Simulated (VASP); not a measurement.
# SiC (Cc) in VASP: notebook

SiC is run at these levels: LDA, PBE; tasks: single point.

Everything below comes from runs of VASP 6.6.1. Logs are shortened: lines on timing, memory, paths and dates and some standing lists are left out, and cuts for length are marked.

## Step 1: The cell of the first run

The typed cell holds 32 atoms: a = 6.188 Å, b = 6.188 Å, c = 10.129 Å, α = 90.00°, β = 90.00°, γ = 120.00°.

## Step 2: Single point, LDA

File INCAR:

```
  ALGO = Normal
  EDIFF = 1E-6
  ENCUT = 600
  GGA_COMPAT = False
  ISIF = 2
  ISMEAR = -1
  LASPH = True
  LCHARG = False
  LREAL = Auto
  LWAVE = False
  NBANDS = 86
  NELM = 120
  PREC = Accurate
  SIGMA = 0.01
```

File KPOINTS:

```
Automatic mesh
0
Gamma
  1 1 1
  0.25 0.25 0.25
```

File POSCAR:

```
SiC
1.0
    6.1882622213      0.0000000589      0.0000000000
   -3.0941311616      5.3591922595      0.0000000000
    0.0000000000      0.0000000000     10.1293014700
Si C
16 16
Direct
    0.3345553525      0.1657331832      0.9375822320
    0.1657331832      0.3345553525      0.4375822320
    0.0009730002     -0.0013521249      0.6875838871
   -0.0013521249      0.0009730002      0.1875838871
    0.3345553525      0.6657331832      0.9375822320
    0.1657331832      0.8345553525      0.4375822320
    0.0009730002      0.4986478751      0.6875838871
   -0.0013521249      0.5009730002      0.1875838871
    0.8345553525      0.1657331832      0.9375822320
    0.6657331832      0.3345553525      0.4375822320
    0.5009730002     -0.0013521249      0.6875838871
    0.4986478751      0.0009730002      0.1875838871
    0.8345553525      0.6657331832      0.9375822320
    0.6657331832      0.8345553525      0.4375822320
    0.5009730002      0.4986478751      0.6875838871
    0.4986478751      0.5009730002      0.1875838871
    0.3351539188      0.1645623141      0.7501252392
    0.1645623141      0.3351539188      0.2501252392
   -0.0001740750      0.0005484311      0.5007076516
    0.0005484311     -0.0001740750      0.0007076516
    0.3351539188      0.6645623141      0.7501252392
    0.1645623141      0.8351539188      0.2501252392
   -0.0001740750      0.5005484311      0.5007076516
    0.0005484311      0.4998259250      0.0007076516
    0.8351539188      0.1645623141      0.7501252392
    0.6645623141      0.3351539188      0.2501252392
    0.4998259250      0.0005484311      0.5007076516
    0.5005484311     -0.0001740750      0.0007076516
    0.8351539188      0.6645623141      0.7501252392
    0.6645623141      0.8351539188      0.2501252392
    0.4998259250      0.5005484311      0.5007076516
    0.5005484311      0.4998259250      0.0007076516
```

Potentials or basis: VASP PAW LDA potentials, release 64 (Si, C).

Command:

```sh
$ cat potpaw_LDA.64/Si/POTCAR potpaw_LDA.64/C/POTCAR > POTCAR
$ mpirun -np 1 vasp_std > vasp.out
```

OUTCAR:

```text
EDIFF = 1E-6
   ENCUT = 600
   ISIF = 2
   ISMEAR = -1
   LASPH = True
   LREAL = Auto
   NELM = 120
   PREC = Accurate

 ion  position               nearest neighbor table
   1  0.335  0.166  0.938-  28 1.89  17 1.90  20 1.90  32 1.90  12 3.09   5 3.09   5 3.09   9 3.09
                             9 3.09  13 3.09  13 3.09  15 3.10  11 3.10   3 3.10  16 3.11   4 3.11
   2  0.166  0.335  0.438-  23 1.89  18 1.90  19 1.90  31 1.90   7 3.09   6 3.09   6 3.09  10 3.09
                            10 3.09  14 3.09  14 3.09  16 3.10   8 3.10   4 3.10  15 3.11   3 3.11
   3  0.001  0.999  0.688-  25 1.89  19 1.89  29 1.90  17 1.90   6 3.09   7 3.09   7 3.09  11 3.09
                            11 3.09  15 3.09  15 3.09  13 3.10   9 3.10   1 3.10  14 3.11   2 3.11
   4  0.999  0.001  0.188-  22 1.89  20 1.89  30 1.90  18 1.90   9 3.09   8 3.09   8 3.09  12 3.09
                            12 3.09  16 3.09  16 3.09  14 3.10   6 3.10   2 3.10  13 3.11   1 3.11
   5  0.335  0.666  0.938-  32 1.89  21 1.90  24 1.90  28 1.90  16 3.09   1 3.09   1 3.09  13 3.09
                            13 3.09   9 3.09   9 3.09  11 3.10  15 3.10   7 3.10  12 3.11   8 3.11
   6  0.166  0.835  0.438-  19 1.89  22 1.90  23 1.90  27 1.90   3 3.09   2 3.09   2 3.09  14 3.09
                            14 3.09  10 3.09  10 3.09  12 3.10   4 3.10   8 3.10  11 3.11   7 3.11
   7  0.001  0.499  0.688-  29 1.89  23 1.89  25 1.90  21 1.90   2 3.09   3 3.09   3 3.09  15 3.09
                            15 3.09  11 3.09  11 3.09   9 3.10  13 3.10   5 3.10  10 3.11   6 3.11
   8  0.999  0.501  0.188-  18 1.89  24 1.89  26 1.90  22 1.90  13 3.09   4 3.09   4 3.09  16 3.09
                            16 3.09  12 3.09  12 3.09  10 3.10   2 3.10   6 3.10   9 3.11   5 3.11
   9  0.835  0.166  0.938-  20 1.89  25 1.90  28 1.90  24 1.90   4 3.09  13 3.09  13 3.09   1 3.09
[... 38 lines left out ...]
 A1 = (   6.1882622213,   0.0000000589,   0.0000000000)
 A2 = (  -3.0941311616,   5.3591922595,   0.0000000000)
 A3 = (   0.0000000000,   0.0000000000,  10.1293014700)

Analysis of symmetry for initial positions (statically):
=====================================================================
 Subroutine PRICEL returns following result:

  LATTYP: Found a hexagonal cell.
 ALAT       =     3.0941311106
 C/A-ratio  =     3.2737143669

  Lattice vectors:

 A1 = (   3.0941311106,   0.0000000294,   0.0000000000)
 A2 = (  -1.5470655808,   2.6795961297,   0.0000000000)
 A3 = (   0.0000000000,   0.0000000000,  10.1293014700)

   4 primitive cells build up your supercell.

 Routine SETGRP: Setting up the symmetry group for a
 hexagonal supercell.

 Subroutine GETGRP returns: Found  2 space group operations
 (whereof  1 operations were pure point group operations)
 out of a pool of 24 trial point group operations.

The static configuration has the point symmetry C_1 .
 The point group associated with its full space group is C_1h.

Analysis of symmetry for dynamics (positions and initial velocities):
=====================================================================
 Subroutine PRICEL returns following result:

[... 127 lines left out ...]
   EFERMI_NEDOS =   21; number of points for ismear=-14 and -15
   IALGO  =     38    algorithm
   IMIX   =      4    mixing-type and parameters
     AMIX     =   0.40;   BMIX     =  1.00
     AMIX_MAG =   1.60;   BMIX_MAG =  1.00
  volume/ion in A,a.u.               =      10.50        70.84
  Fermi-wavevector in a.u.,A,eV,Ry     =   1.186849  2.242820 19.165325  1.408612
  Thomas-Fermi vector in A             =   2.323013
   LORBIT       =      0    0 simple, 1 ext, 2 COOP (PROOUT), +10 PAW based schemes
   GGA     = CA    functional components
   LHFCALC =     F    Hartree Fock is set to
   AEXX    =    0.0000 exact exchange contribution
   IVDW    =     0    specifies the selected vdW correction
   LEPSILON=     F    determine dielectric tensor
   LRPA    =     F    only Hartree local field effects (RPA)
 non-spin polarized calculation
  energy-cutoff  :      600.00
  volume of cell :      335.93
 maximum number of plane-waves:     11200
 NGX is ok and might be reduce to    50

 number of electron     127.9999999 magnetization

 Free energy of the ion-electron system (eV)
  ---------------------------------------------------
  ext. energy  EPLUGINS =         0.00000000
  ---------------------------------------------------
  free energy    TOTEN  =      -272.16004598 eV

  energy without entropy =     -272.16004598  energy(sigma->0) =     -272.16004598

 E-fermi :   7.5779     XC(G=0): -11.5033

 val. band max:        7.2995352919   @ k =  -0.2500  -0.2500   0.2500
 cond. band min:      11.3881388943   @ k =  -0.2500   0.5000   0.2500
 fundamental gap:      4.0886036024
 Fermi energy:         7.5778540902

 k-point     1 :       0.2500    0.2500    0.2500
  band No.  band energies     occupation
      1      -6.4850      2.00000
      2      -5.9001      2.00000
      3      -5.4710      2.00000
      4      -5.4710      2.00000
      5      -4.9132      2.00000
      6      -4.9132      2.00000
[... 305 lines left out ...]
     75      13.3740      0.00000
     76      13.4576      0.00000
 [bands above 76 left out]

------------------------ aborting loop because EDIFF is reached ----------------------------------------

  FORCE on cell =-STRESS in cart. coord.  units (eV):
  Direction    XX          YY          ZZ          XY          YZ          ZX
  --------------------------------------------------------------------------------------
  -------------------------------------------------------------------------------------
  Total      -21.0439969    -22.3325900     -9.7003228     -1.1159543     -0.0165365     -0.0095474
  in kB     -100.3670748   -106.5128805    -46.2646439     -5.3224236     -0.0788691     -0.0455352
  external PRESSURE =     -84.3815331 kB  Pullay stress =       0.0000000 kB

 VOLUME and BASIS-vectors are now :
 -----------------------------------------------------------------------------
  energy-cutoff  :      600.00
  volume of cell :      335.93
      direct lattice vectors                 reciprocal lattice vectors
     6.188262221  0.000000059  0.000000000     0.161596254  0.093297643  0.000000000
    -3.094131162  5.359192260  0.000000000    -0.000000002  0.186595283  0.000000000
     0.000000000  0.000000000 10.129301470     0.000000000  0.000000000  0.098723491

 POSITION                                       TOTAL-FORCE (eV/Angst)
 -----------------------------------------------------------------------------------
      1.55752      0.88820      9.49705        -0.089853      0.051046     -0.002140
     -0.00956      1.79295      4.43240         0.089134     -0.052292     -0.002140
     -3.08393      5.35195      6.96474         0.077324     -0.032198     -0.026726
      6.17688      0.00521      1.90009        -0.066547      0.050865     -0.026726
      0.01045      3.56779      9.49705        -0.089853      0.051046     -0.002140
     -1.55662      4.47254      4.43240         0.089134     -0.052292     -0.002140
[... 24 lines left out ...]
      1.54429      2.68254      5.07182        -0.070528      0.029306      0.015414
      1.55100      2.67866      0.00717         0.060643     -0.046426      0.015414
 -----------------------------------------------------------------------------------
    total drift:                               -0.000604     -0.001045      0.027971

  FREE ENERGIE OF THE ION-ELECTRON SYSTEM (eV)
  ---------------------------------------------------
  free  energy   TOTEN  =      -272.1600459786 eV

  energy  without entropy=     -272.1600459786  energy(sigma->0) =     -272.16004598
```

OSZICAR:

```text
N       E                     dE             d eps       ncg     rms          rms(c)
DAV:   1     0.402998777750E+03    0.40300E+03   -0.63754E+04   688   0.151E+03
DAV:   2    -0.259131735149E+03   -0.66213E+03   -0.62769E+03   880   0.245E+02
DAV:   3    -0.301046564809E+03   -0.41915E+02   -0.41610E+02   848   0.595E+01
DAV:   4    -0.301947541000E+03   -0.90098E+00   -0.89783E+00   832   0.984E+00
DAV:   5    -0.301973665422E+03   -0.26124E-01   -0.26087E-01   856   0.162E+00    0.350E+01
DAV:   6    -0.273289310179E+03    0.28684E+02   -0.97766E+01   832   0.233E+01    0.158E+01
DAV:   7    -0.272462032508E+03    0.82728E+00   -0.72104E+00   880   0.687E+00    0.645E+00
DAV:   8    -0.272198225607E+03    0.26381E+00   -0.49852E-01   824   0.187E+00    0.208E+00
DAV:   9    -0.272159669318E+03    0.38556E-01   -0.68024E-02   832   0.754E-01    0.285E-01
DAV:  10    -0.272160057322E+03   -0.38800E-03   -0.43153E-03   816   0.199E-01    0.146E-01
DAV:  11    -0.272160063225E+03   -0.59036E-05   -0.16837E-04   832   0.474E-02    0.437E-02
DAV:  12    -0.272160047435E+03    0.15791E-04   -0.30256E-05   856   0.155E-02    0.187E-02
DAV:  13    -0.272160046087E+03    0.13481E-05   -0.71070E-06   800   0.704E-03    0.256E-03
DAV:  14    -0.272160045979E+03    0.10827E-06   -0.71259E-07   456   0.313E-03
   1 F= -.27216005E+03 E0= -.27216005E+03  d E =-.241930E-12
```

It used 250 s of CPU time on 1 thread of Intel Xeon 8481C, on a shared host.

Results:

| Item | Value |
| --- | --- |
| Free energy | -272.1600 eV |
| Pressure | -8.4 GPa |
| Largest force | 0.171 eV/Å |
| Band gap on the k mesh | 4.09 eV |

Forces in eV/Å, atoms in the order of the input:
```
Si  -0.090  0.051 -0.002
Si   0.089 -0.052 -0.002
Si   0.077 -0.032 -0.027
Si  -0.067  0.051 -0.027
Si  -0.090  0.051 -0.002
Si   0.089 -0.052 -0.002
Si   0.077 -0.032 -0.027
Si  -0.067  0.051 -0.027
Si  -0.090  0.051 -0.002
Si   0.089 -0.052 -0.002
Si   0.077 -0.032 -0.027
Si  -0.067  0.051 -0.027
Si  -0.090  0.051 -0.002
Si   0.089 -0.052 -0.002
Si   0.077 -0.032 -0.027
Si  -0.067  0.051 -0.027
C   -0.147  0.085  0.013
C    0.147 -0.085  0.013
C   -0.071  0.029  0.015
C    0.061 -0.046  0.015
C   -0.147  0.085  0.013
C    0.147 -0.085  0.013
C   -0.071  0.029  0.015
C    0.061 -0.046  0.015
C   -0.147  0.085  0.013
C    0.147 -0.085  0.013
C   -0.071  0.029  0.015
C    0.061 -0.046  0.015
C   -0.147  0.085  0.013
C    0.147 -0.085  0.013
C   -0.071  0.029  0.015
C    0.061 -0.046  0.015
```

Stress tensor (GPa, compression positive):
```
-10.04  -0.53   0.00
 -0.53 -10.65  -0.01
  0.00  -0.01  -4.63
```

Caveat: the k points lie up to 0.59 Å⁻¹ apart; a shifted mesh leaves out Γ, where band edges can lie. A k mesh can miss the band edges.

## Step 3: Single point, PBE

File INCAR:

```
PREC = Accurate
ENCUT = 600
EDIFF = 1E-6
ISMEAR = -1
SIGMA = 0.01
LREAL = Auto
LASPH = T
NELM = 120
ALGO = Normal
ISIF = 2
LWAVE = F
LCHARG = F
GGA = PE
NBANDS = 86
GGA_COMPAT = F
```

File KPOINTS:

```
regular mesh
0
Gamma
  1 1 1
```

POSCAR is that of step 2.

Potentials or basis: VASP PAW PBE potentials, release 64 (Si, C).

Command:

```sh
$ cat potpaw_PBE.64/Si/POTCAR potpaw_PBE.64/C/POTCAR > POTCAR
$ mpirun -np 1 vasp_gam > vasp.out
```

Wall time 3 min (1 thread of Intel Xeon 8481C, shared host); peak memory 0.43 GiB.

It converged, with:

```yaml
Free_energy: -220.6706 eV
Pressure: 3.4 GPa
Largest_force: 0.451 eV/Å
Band_gap_on_the_k_mesh: 1.96 eV
```

Forces in eV/Å, atoms in the order of the input:
```
Si  -0.094  0.053  0.396
Si   0.093 -0.055  0.396
Si   0.081 -0.032  0.356
Si  -0.068  0.054  0.356
Si  -0.094  0.053  0.396
Si   0.093 -0.055  0.396
Si   0.081 -0.032  0.356
Si  -0.068  0.054  0.356
Si  -0.094  0.053  0.396
Si   0.093 -0.055  0.396
Si   0.081 -0.032  0.356
Si  -0.068  0.054  0.356
Si  -0.094  0.053  0.396
Si   0.093 -0.055  0.396
Si   0.081 -0.032  0.356
Si  -0.068  0.054  0.356
C   -0.156  0.087 -0.415
C    0.153 -0.091 -0.415
C   -0.070  0.031 -0.337
C    0.062 -0.045 -0.337
C   -0.156  0.087 -0.415
C    0.153 -0.091 -0.415
C   -0.070  0.031 -0.337
C    0.062 -0.045 -0.337
C   -0.156  0.087 -0.415
C    0.153 -0.091 -0.415
C   -0.070  0.031 -0.337
C    0.062 -0.045 -0.337
C   -0.156  0.087 -0.415
C    0.153 -0.091 -0.415
C   -0.070  0.031 -0.337
C    0.062 -0.045 -0.337
```

Stress tensor (GPa, compression positive):
```
 8.39 -0.45  0.00
-0.45  7.87 -0.01
 0.00 -0.01 -6.11
```

Levels at points of the mesh, in eV from the valence-band top:
```tsv
k point	band 62	band 63	band 64	band 65	band 66	band 67
(0.00, 0.00, 0.00)	-0.11	-0.03	0.00	1.96	1.96	2.04
```

Caveat: the k points lie up to 1.17 Å⁻¹ apart, too coarse for converged energies, forces and pressures.
